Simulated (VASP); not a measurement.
# SrO (rocksalt type) (Fm-3m) in VASP: single point with PBE

Aim: the single point of SrO (rocksalt type) with PBE.

Everything below comes from runs of VASP 6.6.1. Logs are shortened: lines on timing, memory, paths and dates and some standing lists are left out, and cuts for length are marked.

## (1) The cell of the first run

The structure is cubic, space group Fm-3m (No. 225). Conventional cell: a = 5.195 Å, b = 5.195 Å, c = 5.195 Å, α = 90.00°, β = 90.00°, γ = 90.00°. Within 3.4 Å of Sr (site symmetry m-3m) lie 6 O at 2.60 Å. O (site symmetry m-3m) has 6 Sr at 2.60 Å within 3.4 Å.

## (2) Single point, PBE

The input, INCAR:

```
PREC = Accurate
ENCUT = 600
EDIFF = 1E-6
ISMEAR = -1
SIGMA = 0.03
LREAL = F
LASPH = T
NELM = 120
ALGO = Normal
ISIF = 2
LWAVE = F
LCHARG = F
GGA = PE
NBANDS = 15
GGA_COMPAT = F
```

The input, KPOINTS:

```
regular mesh
0
Gamma
  13 13 13
```

The input, POSCAR:

```
SrO
1.0
    0.0000000000      2.5974064114      2.5974064114
    2.5974064114      0.0000000000      2.5974064114
    2.5974064114      2.5974064114      0.0000000000
Sr O
1 1
Direct
    0.0000000000      0.0000000000      0.0000000000
    0.5000000000      0.5000000000      0.5000000000
```

Potentials or basis: VASP PAW PBE potentials, release 64 (Sr_sv, O).

Command:

```
cat potpaw_PBE.64/Sr_sv/POTCAR potpaw_PBE.64/O/POTCAR > POTCAR
mpirun -np 1 vasp_std > vasp.out
```

OUTCAR:

```text
PREC = Accurate
   ENCUT = 600
   EDIFF = 1E-6
   ISMEAR = -1
   LREAL = F
   LASPH = T
   NELM = 120
   ISIF = 2
   GGA = PE

 ion  position               nearest neighbor table
   1  0.000  0.000  0.000-   2 2.60   2 2.60   2 2.60   2 2.60   2 2.60   2 2.60
   2  0.500  0.500  0.500-   1 2.60   1 2.60   1 2.60   1 2.60   1 2.60   1 2.60

  LATTYP: Found a face centered cubic cell.
 ALAT       =     5.1948128228

  Lattice vectors:

 A1 = (   0.0000000000,   2.5974064114,   2.5974064114)
 A2 = (   2.5974064114,   0.0000000000,   2.5974064114)
 A3 = (   2.5974064114,   2.5974064114,   0.0000000000)

Analysis of symmetry for initial positions (statically):
=====================================================================
 Subroutine PRICEL returns:
 Original cell was already a primitive cell.

 Routine SETGRP: Setting up the symmetry group for a
 face centered cubic supercell.

 Subroutine GETGRP returns: Found 48 space group operations
 (whereof 48 operations were pure point group operations)
 out of a pool of 48 trial point group operations.

The static configuration has the point symmetry O_h .

Analysis of symmetry for dynamics (positions and initial velocities):
=====================================================================
 Subroutine PRICEL returns:
 Original cell was already a primitive cell.

 Routine SETGRP: Setting up the symmetry group for a
 face centered cubic supercell.

 Subroutine GETGRP returns: Found 48 space group operations
 (whereof 48 operations were pure point group operations)
 out of a pool of 48 trial point group operations.

The dynamic configuration has the point symmetry O_h .

 Subroutine INISYM returns: Found 48 space group operations
 (whereof 48 operations are pure point group operations),
 and found     1 'primitive' translations

----------------------------------------------------------------------------------------

                                     Primitive cell

  volume of cell :      35.0469

  direct lattice vectors                    reciprocal lattice vectors
     0.000000000  2.597406411  2.597406411    -0.192499717  0.192499717  0.192499717
     2.597406411  0.000000000  2.597406411     0.192499717 -0.192499717  0.192499717
     2.597406411  2.597406411  0.000000000     0.192499717  0.192499717 -0.192499717

  length of vectors
     3.673287374  3.673287374  3.673287374     0.333419291  0.333419291  0.333419291

  position of ions in fractional coordinates (direct lattice)
     0.000000000  0.000000000  0.000000000
     0.500000000  0.500000000  0.500000000

  ion indices of the primitive-cell ions
   primitive index   ion index
                 1           1
                 2           2

----------------------------------------------------------------------------------------

 KPOINTS: regular mesh

Automatic generation of k-mesh.
 Grid dimensions read from file:
 generate k-points for:   13   13   13

 Generating k-lattice:

  Cartesian coordinates                     Fractional coordinates (reciprocal lattice)
    -0.014807671  0.014807671  0.014807671     0.076923077  0.000000000  0.000000000
     0.014807671 -0.014807671  0.014807671     0.000000000  0.076923077  0.000000000
     0.014807671  0.014807671 -0.014807671     0.000000000  0.000000000  0.076923077

  Length of vectors
     0.025647638  0.025647638  0.025647638

  Shift w.r.t. Gamma in fractional coordinates (k-lattice)
     0.000000000  0.000000000  0.000000000

 Subroutine IBZKPT returns following result:
 ===========================================

 Found     84 irreducible k-points:

 Following reciprocal coordinates:
            Coordinates               Weight
  0.000000  0.000000  0.000000      1.000000
  0.076923  0.000000  0.000000      8.000000
  0.153846  0.000000  0.000000      8.000000
  0.230769  0.000000  0.000000      8.000000
  0.307692  0.000000  0.000000      8.000000
  0.384615  0.000000  0.000000      8.000000
[... 16 lines left out ...]
  0.384615  0.153846  0.000000     24.000000
  0.461538  0.153846  0.000000     24.000000
 [... further k-points ...]
   k-points           NKPTS =     84   k-points in BZ     NKDIM =     84   number of bands    NBANDS=     15
   number of dos      NEDOS =    301   number of ions     NIONS =      2
   total plane-waves  NPLWV =  27000
   dimension x,y,z NGX =    30 NGY =   30 NGZ =   30
   dimension x,y,z NGXF=    60 NGYF=   60 NGZF=   60
   ions per type =               1   1
   NGX,Y,Z   is equivalent  to a cutoff of  13.58, 13.58, 13.58 a.u.
   NGXF,Y,Z  is equivalent  to a cutoff of  27.15, 27.15, 27.15 a.u.
 SYSTEM =  unknown system
   PREC   = accura    normal or accurate (medium, high low for compatibility)
   ISTART =      0    job   : 0-new  1-cont  2-samecut
   ICHARG =      2    charge: 1-file 2-atom 10-const
   ISPIN  =      1    spin polarized calculation?
   LNONCOLLINEAR =      F non collinear calculations
   LSORBIT =      F    spin-orbit coupling
   LASPH  =      T    aspherical Exc in radial PAW
   ENCUT  =  600.0 eV  44.10 Ry    6.64 a.u.   7.34  7.34  7.34*2*pi/ulx,y,z
   NELM   =    120;   NELMIN=  2; NELMDL= -5     # of ELM steps
   EDIFF  = 0.1E-05   stopping-criterion for ELM
   LREAL  =      F    real-space projection
   EDIFFG = 0.1E-04   stopping-criterion for IOM
   NSW    =      0    number of steps for IOM
   IBRION =     -1    ionic relax: 0-MD 1-quasi-New 2-CG
   NFREE  =      0    steps in history (QN), initial steepest desc. (CG)
   ISIF   =      2    stress and relaxation
   ISYM   =      2    0-nonsym 1-usesym 2-fastsym
   POTIM  = 0.5000    time-step for ionic-motion
   TEBEG  =    0.0;   TEEND  =   0.0 temperature during run
   PSTRESS=    0.0 pullay stress
   NELECT =      16.0000    total number of electrons
   NUPDOWN=      -1.0000    fix difference up-down
   EMIN   =  10.00;   EMAX   =-10.00  energy-range for DOS
   EFERMI =   0.00;   METHOD = LEGACY
   ISMEAR =    -1;   SIGMA  =   0.03  broadening in eV -4-tet -1-fermi 0-gaus
   EFERMI_NEDOS =   21; number of points for ismear=-14 and -15
   IALGO  =     38    algorithm
   IMIX   =      4    mixing-type and parameters
     AMIX     =   0.40;   BMIX     =  1.00
     AMIX_MAG =   1.60;   BMIX_MAG =  1.00
  volume/ion in A,a.u.               =      17.52       118.25
  Fermi-wavevector in a.u.,A,eV,Ry     =   1.260564  2.382121 21.619953  1.589022
  Thomas-Fermi vector in A             =   2.394067
   LORBIT       =      0    0 simple, 1 ext, 2 COOP (PROOUT), +10 PAW based schemes
   GGA     = PE    functional components
   LHFCALC =     F    Hartree Fock is set to
   AEXX    =    0.0000 exact exchange contribution
   IVDW    =     0    specifies the selected vdW correction
   LEPSILON=     F    determine dielectric tensor
   LRPA    =     F    only Hartree local field effects (RPA)
 non-spin polarized calculation
  energy-cutoff  :      600.00
  volume of cell :       35.05
 maximum number of plane-waves:      1211
 NGX is ok and might be reduce to    30
   NGX = 15   NGY = 15   NGZ = 15

 number of electron      16.0000000 magnetization

 Free energy of the ion-electron system (eV)
  ---------------------------------------------------
  ext. energy  EPLUGINS =         0.00000000
  ---------------------------------------------------
  free energy    TOTEN  =       -12.05628210 eV

  energy without entropy =      -12.05628210  energy(sigma->0) =      -12.05628210

 E-fermi :   2.2310     XC(G=0):  -9.8823

 val. band max:        1.5197079455   @ k =   0.0000   0.0000   0.0000
 cond. band min:       4.8283751512   @ k =   0.4615   0.4615   0.0000
 fundamental gap:      3.3086672057
 Fermi energy:         2.2310145155

 k-point     1 :       0.0000    0.0000    0.0000
  band No.  band energies     occupation
      1     -30.9777      2.00000
      2     -13.5316      2.00000
      3     -12.6458      2.00000
      4     -12.6458      2.00000
      5     -12.6458      2.00000
      6       1.5197      2.00000
      7       1.5197      2.00000
      8       1.5197      2.00000
      9       5.2883      0.00000
     10       7.6627      0.00000
     11       7.6627      0.00000
     12       7.6627      0.00000
     13       9.7618      0.00000
     14       9.7618      0.00000
     15      14.0813      0.00000

 k-point     2 :       0.0769    0.0000    0.0000
  band No.  band energies     occupation
      1     -30.9709      2.00000
      2     -13.7021      2.00000
      3     -12.6503      2.00000
      4     -12.6503      2.00000
      5     -12.4923      2.00000
      6       1.3327      2.00000
      7       1.4454      2.00000
      8       1.4454      2.00000
      9       5.5682      0.00000
     10       7.5932      0.00000
     11       7.7760      0.00000
     12       7.7760      0.00000
     13       9.9128      0.00000
     14       9.9128      0.00000
     15      14.4665      0.00000

 k-point     3 :       0.1538    0.0000    0.0000
  band No.  band energies     occupation
      1     -30.9520      2.00000
      2     -14.0348      2.00000
      3     -12.6626      2.00000
      4     -12.6626      2.00000
      5     -12.2070      2.00000
      6       0.8953      2.00000
      7       1.2498      2.00000
      8       1.2498      2.00000
      9       6.2767      0.00000
     10       7.4765      0.00000
     11       8.1044      0.00000
     12       8.1044      0.00000
     13      10.3332      0.00000
     14      10.3332      0.00000
     15      15.4743      0.00000
[... 343 lines left out ...]
 k-point    23 :       0.3846    0.1538    0.0000
  band No.  band energies     occupation
      1     -30.8738      2.00000
      2     -14.6382      2.00000
      3     -12.7986      2.00000
      4     -12.7887      2.00000
      5     -11.8186      2.00000
      6      -0.0181      2.00000
      7       0.7497      2.00000
      8       0.9327      2.00000
      9       6.8147      0.00000
     10       8.3586      0.00000
     11       9.9973      0.00000
     12      10.1632      0.00000
     13      11.7086      0.00000
     14      12.3098      0.00000
     15      16.7605      0.00000

 k-point    24 :       0.4615    0.1538    0.0000
  band No.  band energies     occupation
      1     -30.8552      2.00000
      2     -14.7803      2.00000
      3     -12.8432      2.00000
      4     -12.7860      2.00000
      5     -11.7287      2.00000
      6      -0.1467      2.00000
      7       0.5973      2.00000
      8       0.7281      2.00000
      9       7.2750      0.00000
     10       8.7414      0.00000
     11      10.4694      0.00000
     12      10.4856      0.00000
     13      12.5071      0.00000
     14      12.9370      0.00000
     15      15.5654      0.00000

 [... further k-points ...]

------------------------ aborting loop because EDIFF is reached ----------------------------------------

  FORCE on cell =-STRESS in cart. coord.  units (eV):
  Direction    XX          YY          ZZ          XY          YZ          ZX
  --------------------------------------------------------------------------------------
  -------------------------------------------------------------------------------------
  Total        0.0942450      0.0942450      0.0942450      0.0000000     -0.0000000      0.0000000
  in kB        4.3084332      4.3084332      4.3084332      0.0000000     -0.0000000      0.0000000
  external PRESSURE =       4.3084332 kB  Pullay stress =       0.0000000 kB

 VOLUME and BASIS-vectors are now :
 -----------------------------------------------------------------------------
  energy-cutoff  :      600.00
  volume of cell :       35.05
      direct lattice vectors                 reciprocal lattice vectors
     0.000000000  2.597406411  2.597406411    -0.192499717  0.192499717  0.192499717
     2.597406411  0.000000000  2.597406411     0.192499717 -0.192499717  0.192499717
     2.597406411  2.597406411  0.000000000     0.192499717  0.192499717 -0.192499717

 POSITION                                       TOTAL-FORCE (eV/Angst)
 -----------------------------------------------------------------------------------
      0.00000      0.00000      0.00000        -0.000000     -0.000000     -0.000000
      2.59741      2.59741      2.59741         0.000000      0.000000      0.000000
 -----------------------------------------------------------------------------------
    total drift:                                0.000000      0.000000      0.000000

  FREE ENERGIE OF THE ION-ELECTRON SYSTEM (eV)
  ---------------------------------------------------
  free  energy   TOTEN  =       -12.0562820993 eV

  energy  without entropy=      -12.0562820993  energy(sigma->0) =      -12.05628210
```

Wall time 44 s (1 thread of Intel Xeon Platinum 8375C at 2.90GHz (Ice Lake), shared host); peak memory 0.21 GiB.

What came out:

```yaml
Free_energy: -12.0563 eV
Pressure: 0.4 GPa
Band_gap_on_the_k_mesh: 3.31 eV (least direct gap 3.42 eV)
```

Caveat: an odd mesh through Γ misses points on the zone boundary, where band edges can lie.
